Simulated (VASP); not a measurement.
# SrTaO2 (P4/mmm) in VASP: further runs, part 2 of 2

VASP 6.6.1.

### Step 4. Single point, PBE

This run uses another cell than the first one, of 13.70 Å³/atom.

INCAR

```
SYSTEM = SrTaO2
PREC = Accurate ; ENCUT = 600
EDIFF = 1E-6 ; ISMEAR = 0
SIGMA = 0.2 ; LREAL = .FALSE.
LASPH = .TRUE. ; NELM = 120
ALGO = Normal ; ISIF = 2
LWAVE = .FALSE. ; LCHARG = .FALSE.
GGA = PE ; NBANDS = 24
GGA_COMPAT = .FALSE.
```

KPOINTS

```
Automatic mesh
0
G
  6 6 4
  0 0 0
```

POSCAR

```
SrTaO2
1.0
    3.3868706865      0.0000000000      0.0000000000
    0.0000000000      3.3868706865      0.0000000000
    0.0000000000      0.0000000000      4.7784506015
Sr Ta O
1 1 2
Direct
    0.0000000000      0.0000000000      0.0000000000
    0.5000000000      0.5000000000      0.5000000000
    0.0000000000      0.0000000000      0.5000000000
    0.5000000000      0.5000000000      0.0000000000
```

Potentials or basis: VASP PAW PBE potentials, release 64 (Sr_sv, Ta_pv, O).

Launch:

```
> cat potpaw_PBE.64/Sr_sv/POTCAR potpaw_PBE.64/Ta_pv/POTCAR potpaw_PBE.64/O/POTCAR > POTCAR
> mpirun -np 1 vasp_std > vasp.out
```

OUTCAR:

```text
SYSTEM = SrTaO2
   PREC = Accurate
   ENCUT = 600
   EDIFF = 1E-6
   ISMEAR = 0
   LREAL = .FALSE.
   LASPH = .TRUE.
   NELM = 120
   ISIF = 2
   GGA = PE

 ion  position               nearest neighbor table
   1  0.000  0.000  0.000-   3 2.39   3 2.39   4 2.39   4 2.39   4 2.39   4 2.39   2 3.38   2 3.38
                             2 3.38   2 3.38   2 3.38   2 3.38   2 3.38   2 3.38
   2  0.500  0.500  0.500-   4 2.39   4 2.39   3 2.39   3 2.39   3 2.39   3 2.39   1 3.38   1 3.38
                             1 3.38   1 3.38   1 3.38   1 3.38   1 3.38   1 3.38
   3  0.000  0.000  0.500-   1 2.39   1 2.39   2 2.39   2 2.39   2 2.39   2 2.39
   4  0.500  0.500  0.000-   2 2.39   2 2.39   1 2.39   1 2.39   1 2.39   1 2.39

  LATTYP: Found a simple tetragonal cell.
 ALAT       =     3.3868706865
 C/A-ratio  =     1.4108748292

  Lattice vectors:

 A1 = (   3.3868706865,   0.0000000000,   0.0000000000)
 A2 = (   0.0000000000,   3.3868706865,   0.0000000000)
 A3 = (   0.0000000000,   0.0000000000,   4.7784506015)

Analysis of symmetry for initial positions (statically):
=====================================================================
 Subroutine PRICEL returns:
 Original cell was already a primitive cell.

 Routine SETGRP: Setting up the symmetry group for a
 simple tetragonal supercell.

 Subroutine GETGRP returns: Found 16 space group operations
 (whereof 16 operations were pure point group operations)
 out of a pool of 16 trial point group operations.

The static configuration has the point symmetry D_4h.

Analysis of symmetry for dynamics (positions and initial velocities):
=====================================================================
 Subroutine PRICEL returns:
 Original cell was already a primitive cell.

 Routine SETGRP: Setting up the symmetry group for a
 simple tetragonal supercell.

 Subroutine GETGRP returns: Found 16 space group operations
 (whereof 16 operations were pure point group operations)
 out of a pool of 16 trial point group operations.

The dynamic configuration has the point symmetry D_4h.

 Subroutine INISYM returns: Found 16 space group operations
 (whereof 16 operations are pure point group operations),
 and found     1 'primitive' translations

----------------------------------------------------------------------------------------

                                     Primitive cell

  volume of cell :      54.8131

  direct lattice vectors                    reciprocal lattice vectors
     3.386870687  0.000000000  0.000000000     0.295257804  0.000000000  0.000000000
     0.000000000  3.386870687  0.000000000     0.000000000  0.295257804  0.000000000
     0.000000000  0.000000000  4.778450602     0.000000000  0.000000000  0.209272855

  length of vectors
     3.386870687  3.386870687  4.778450602     0.295257804  0.295257804  0.209272855

  position of ions in fractional coordinates (direct lattice)
     0.000000000  0.000000000  0.000000000
     0.500000000  0.500000000  0.500000000
     0.000000000  0.000000000  0.500000000
     0.500000000  0.500000000  0.000000000

  ion indices of the primitive-cell ions
   primitive index   ion index
                 1           1
                 2           2
                 3           3
                 4           4

----------------------------------------------------------------------------------------
[... 28 lines left out ...]
  0.166667  0.000000  0.000000      4.000000
  0.333333  0.000000  0.000000      4.000000
  0.500000  0.000000  0.000000      2.000000
  0.166667  0.166667  0.000000      4.000000
  0.333333  0.166667  0.000000      8.000000
[... 16 lines left out ...]
  0.333333  0.000000  0.500000      4.000000
  0.500000  0.000000  0.500000      2.000000
 [... further k-points ...]
   k-points           NKPTS =     30   k-points in BZ     NKDIM =     30   number of bands    NBANDS=     24
   number of dos      NEDOS =    301   number of ions     NIONS =      4
   total plane-waves  NPLWV =  31360
   dimension x,y,z NGX =    28 NGY =   28 NGZ =   40
   dimension x,y,z NGXF=    56 NGYF=   56 NGZF=   80
   ions per type =               1   1   2
   NGX,Y,Z   is equivalent  to a cutoff of  13.74, 13.74, 13.92 a.u.
   NGXF,Y,Z  is equivalent  to a cutoff of  27.49, 27.49, 27.83 a.u.
 SYSTEM =  SrTaO2
   PREC   = accura    normal or accurate (medium, high low for compatibility)
   ISTART =      0    job   : 0-new  1-cont  2-samecut
   ICHARG =      2    charge: 1-file 2-atom 10-const
   ISPIN  =      1    spin polarized calculation?
   LNONCOLLINEAR =      F non collinear calculations
   LSORBIT =      F    spin-orbit coupling
   LASPH  =      T    aspherical Exc in radial PAW
   ENCUT  =  600.0 eV  44.10 Ry    6.64 a.u.   6.76  6.76  9.54*2*pi/ulx,y,z
   NELM   =    120;   NELMIN=  2; NELMDL= -5     # of ELM steps
   EDIFF  = 0.1E-05   stopping-criterion for ELM
   LREAL  =      F    real-space projection
   EDIFFG = 0.1E-04   stopping-criterion for IOM
   NSW    =      0    number of steps for IOM
   IBRION =     -1    ionic relax: 0-MD 1-quasi-New 2-CG
   NFREE  =      0    steps in history (QN), initial steepest desc. (CG)
   ISIF   =      2    stress and relaxation
   ISYM   =      2    0-nonsym 1-usesym 2-fastsym
   POTIM  = 0.5000    time-step for ionic-motion
   TEBEG  =    0.0;   TEEND  =   0.0 temperature during run
   PSTRESS=    0.0 pullay stress
   NELECT =      33.0000    total number of electrons
   NUPDOWN=      -1.0000    fix difference up-down
   EMIN   =  10.00;   EMAX   =-10.00  energy-range for DOS
   EFERMI =   0.00;   METHOD = LEGACY
   ISMEAR =     0;   SIGMA  =   0.20  broadening in eV -4-tet -1-fermi 0-gaus
   EFERMI_NEDOS =   21; number of points for ismear=-14 and -15
   IALGO  =     38    algorithm
   IMIX   =      4    mixing-type and parameters
     AMIX     =   0.40;   BMIX     =  1.00
     AMIX_MAG =   1.60;   BMIX_MAG =  1.00
  volume/ion in A,a.u.               =      13.70        92.47
  Fermi-wavevector in a.u.,A,eV,Ry     =   1.382350  2.612263 25.999260  1.910892
  Thomas-Fermi vector in A             =   2.507050
   LORBIT       =      0    0 simple, 1 ext, 2 COOP (PROOUT), +10 PAW based schemes
   GGA     = PE    functional components
   LHFCALC =     F    Hartree Fock is set to
   AEXX    =    0.0000 exact exchange contribution
   IVDW    =     0    specifies the selected vdW correction
   LEPSILON=     F    determine dielectric tensor
   LRPA    =     F    only Hartree local field effects (RPA)
 non-spin polarized calculation
 Gauss-broadening in eV      SIGMA  =   0.20
  energy-cutoff  :      600.00
  volume of cell :       54.81
 maximum number of plane-waves:      1875
 NGX is ok and might be reduce to    28

 number of electron      32.9999994 magnetization

 Free energy of the ion-electron system (eV)
  ---------------------------------------------------
  ext. energy  EPLUGINS =         0.00000000
  ---------------------------------------------------
  free energy    TOTEN  =       -29.23213726 eV

  energy without entropy =      -29.16931950  energy(sigma->0) =      -29.20072838

 E-fermi :   6.2186     XC(G=0): -11.6080

 val. band max:        6.2112330077   @ k =   0.1667   0.0000   0.0000
 cond. band min:       6.2356485455   @ k =   0.3333   0.1667   0.0000
 fundamental gap:      0.0244155377
 Fermi energy:         6.2186436632

 k-point     1 :       0.0000    0.0000    0.0000
  band No.  band energies     occupation
      1     -29.7834      2.00000
      2     -29.7678      2.00000
      3     -29.7678      2.00000
      4     -28.1444      2.00000
      5     -14.2261      2.00000
      6     -13.1466      2.00000
[... 637 lines left out ...]
     23      11.2113      0.00000
     24      12.3048      0.00000

 [... further k-points ...]

------------------------ aborting loop because EDIFF is reached ----------------------------------------

  FORCE on cell =-STRESS in cart. coord.  units (eV):
  Direction    XX          YY          ZZ          XY          YZ          ZX
  --------------------------------------------------------------------------------------
  -------------------------------------------------------------------------------------
  Total        0.4133592      0.4133592      0.3015959      0.0000000     -0.0000000     -0.0000000
  in kB       12.0824186     12.0824186      8.8155956      0.0000000     -0.0000000     -0.0000000
  external PRESSURE =      10.9934776 kB  Pullay stress =       0.0000000 kB

 VOLUME and BASIS-vectors are now :
 -----------------------------------------------------------------------------
  energy-cutoff  :      600.00
  volume of cell :       54.81
      direct lattice vectors                 reciprocal lattice vectors
     3.386870687  0.000000000  0.000000000     0.295257804  0.000000000  0.000000000
     0.000000000  3.386870687  0.000000000     0.000000000  0.295257804  0.000000000
     0.000000000  0.000000000  4.778450602     0.000000000  0.000000000  0.209272855

 POSITION                                       TOTAL-FORCE (eV/Angst)
 -----------------------------------------------------------------------------------
      0.00000      0.00000      0.00000         0.000000      0.000000      0.000000
      1.69344      1.69344      2.38923         0.000000      0.000000      0.000000
      0.00000      0.00000      2.38923         0.000000      0.000000      0.000000
      1.69344      1.69344      0.00000         0.000000      0.000000      0.000000
 -----------------------------------------------------------------------------------
    total drift:                                0.000000      0.000000      0.000000

  FREE ENERGIE OF THE ION-ELECTRON SYSTEM (eV)
  ---------------------------------------------------
  free  energy   TOTEN  =       -29.2321372616 eV

  energy  without entropy=      -29.1693194951  energy(sigma->0) =      -29.20072838
```

Run time: 49 s. Hardware: 1 thread of Intel Xeon 8481C, shared host; peak memory 0.21 GiB.

What came out:

| Item | Value |
| --- | --- |
| Free energy | -29.2321 eV |
| Pressure | 1.1 GPa |
| Band gap on the k mesh | zero (an odd number of electrons rules out a gap without spin polarisation) |

Caveat: spin-orbit coupling is left out, which moves the levels of the heavy elements; an odd number of electrons without spin polarisation forces a metal; a magnetic or distorted state may lie lower.

### Step 5. Single point, PBE

This run uses another cell than the first one, of 14.39 Å³/atom.

INCAR

```
SYSTEM = SrTaO2
PREC = Accurate
ENCUT = 600
EDIFF = 1E-6
ISMEAR = 0
SIGMA = 0.2
LREAL = .FALSE.
LASPH = .TRUE.
NELM = 120
ALGO = Normal
ISIF = 2
LWAVE = .FALSE.
LCHARG = .TRUE.
GGA = PE
LELF = .TRUE.
LVHAR = .TRUE.
NBANDS = 24
GGA_COMPAT = .FALSE.
```

KPOINTS

```
Automatic mesh
0
G
  7 7 3
  0 0 0
```

POSCAR

```
SrTaO2
1.0
    2.8617556702      0.0000000000      0.0000000000
    0.0000000000      2.8617556702      0.0000000000
    0.0000000000      0.0000000000      7.0261881872
Sr Ta O
1 1 2
Direct
    0.5000000000      0.5000000000      0.7128150796
    0.0000000000      0.0000000000      0.2128093699
    0.5000000000      0.5000000000      0.3745162168
    0.5000000000      0.5000000000      0.0511133237
```

Launch:

```
> cat potpaw_PBE.64/Sr_sv/POTCAR potpaw_PBE.64/Ta_pv/POTCAR potpaw_PBE.64/O/POTCAR > POTCAR
> mpirun -np 1 vasp_std > vasp.out
```

Wall time 24 s (1 thread of Intel Xeon 8481C, shared host); peak memory 0.2 GiB.

It converged, with:

```yaml
Free_energy: -28.6472 eV
Pressure: 0.3 GPa
Largest_force: 0.017 eV/Å
Band_gap_on_the_k_mesh: zero (an odd number of electrons rules out a gap without spin polarisation)
```

Forces in eV/Å, atoms in the order of the input:
```
Sr   0.000  0.000  0.000
Ta   0.000  0.000  0.000
O    0.000  0.000 -0.017
O    0.000  0.000  0.016
```

Stress tensor (GPa, compression positive):
```
0.16 0.00 0.00
0.00 0.16 0.00
0.00 0.00 0.52
```

Levels at points of the mesh, in eV from the Fermi level:
```csv
k point,band 12,band 13,band 14,band 15,band 16,band 17,band 18,band 19,band 20,band 21
"(0.00, 0.00, 0.00)",-5.06,-4.52,-4.52,-4.25,-3.45,-2.38,-0.05,0.44,1.60,2.79
```

Caveat: spin-orbit coupling is left out, which moves the levels of the heavy elements; an odd number of electrons without spin polarisation forces a metal; a magnetic or distorted state may lie lower.

### Step 6. The runs side by side

```tsv
cell	k mesh	smearing	gap on the mesh (eV)	pressure (GPa)
a = 4.433, b = 4.433, c = 6.459 Å, 4 atoms, atomic positions A	5 × 5 × 4	gaussian 0.2 eV	none	0.9
a = 4.124, b = 4.124, c = 3.423 Å, 4 atoms, atomic positions B	4 × 4 × 6	gaussian 0.1 eV	none	0.8
a = 3.387, b = 3.387, c = 4.778 Å, 4 atoms, atomic positions C	6 × 6 × 4	gaussian 0.2 eV	none	1.1
a = 2.862, b = 2.862, c = 7.026 Å, 4 atoms, atomic positions D	7 × 7 × 3	gaussian 0.2 eV	none	0.3
```

Alike in all rows: task single point; level PBE; potentials or basis VASP PAW PBE potentials, release 64 (Sr_sv, Ta_pv, O); no spin polarisation; cutoff (eV) 600.

Caveats: some runs use coarse meshes; spin-orbit coupling is left out, which moves the levels of the heavy elements; an odd number of electrons without spin polarisation forces a metal; a magnetic or distorted state may lie lower.

Total energies depend on the potentials used, so only differences within one code and one set of settings carry meaning.

The gap in the log of VASP goes by the Fermi energy; the results here count the filled bands.